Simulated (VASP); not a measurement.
Here is a VASP 6.6.1 calculation.

INCAR

```
ALGO = Fast
EDIFF = 1E-7
EDIFFG = -0.025
ENCUT = 520
GGA = PE
IBRION = 2
ISIF = 2
ISMEAR = 0
KPAR = 4
LASPH = T
LCHARG = F
LREAL = Auto
LWAVE = F
NELECT = 154.0
NELM = 60
NSW = 65
PREC = Accurate
SIGMA = 0.01
```

Contents of KPOINTS:

```
k-points
0
Gamma
  4 4 4
```

Contents of POSCAR:

```
Ga9N7
1.0
    0.0000000000      0.0000000000     -5.2431684262
    6.4367416346      0.0000000001      0.0000000000
   -3.2183708173     -5.5743817732      0.0000000000
Ga N
9 7
Direct
    0.5954527088      0.1666666667      0.3333333333
    0.4866223082      0.6667204281      0.3334408562
    0.4866223082      0.1665591438      0.8332795719
    0.4866223082      0.6667204281      0.8332795719
   -0.0152645888      0.8047386334      0.1523693167
   -0.0152645888      0.3476306833      0.1523693167
   -0.0111789693      0.8333333333      0.6666666667
   -0.0152645888      0.3476306833      0.6952613666
    0.1656360967      0.1666666667      0.3333333333
    0.1185429822      0.6696945739      0.3393891477
    0.1185429822      0.1606108523      0.8303054261
    0.1185429822      0.6696945739      0.8303054261
    0.6221214232      0.8088964945      0.1544482473
    0.6221214232      0.3455517527      0.1544482473
    0.6140237897      0.8333333333      0.6666666667
    0.6221214232      0.3455517527      0.6911035055
```

Potentials or basis: VASP PAW PBE potentials, release 64 (Ga_d, N).

Launch:

```bash
$ cat potpaw_PBE.64/Ga_d/POTCAR potpaw_PBE.64/N/POTCAR > POTCAR
$ mpirun -np 4 vasp_std > vasp.out
```

Q: Predict the energy gained by relaxing.

A: 6.7 meV/atom.

Forces on the atoms (eV/Å):
```
Ga   0.000  0.000 -0.021
Ga   0.000  0.009  0.004
Ga   0.008 -0.004  0.004
Ga  -0.008 -0.004  0.004
Ga   0.007 -0.004 -0.013
Ga  -0.007 -0.004 -0.013
Ga   0.000  0.000  0.012
Ga   0.000  0.008 -0.013
Ga   0.000  0.000 -0.025
N    0.000  0.006 -0.001
N    0.005 -0.003 -0.001
N   -0.005 -0.003 -0.001
N    0.006 -0.003  0.013
N   -0.006 -0.003  0.013
N    0.000  0.000  0.023
N    0.000  0.007  0.013
```

Caveat: the cell carries a net charge on a neutralising background, which shifts energy and pressure.

The PBE relaxation behind this (16 atoms in its input) took 6.8 min of wall time on 4 MPI ranks of virtual AMD Turin. The host was shared, so the time is rough.
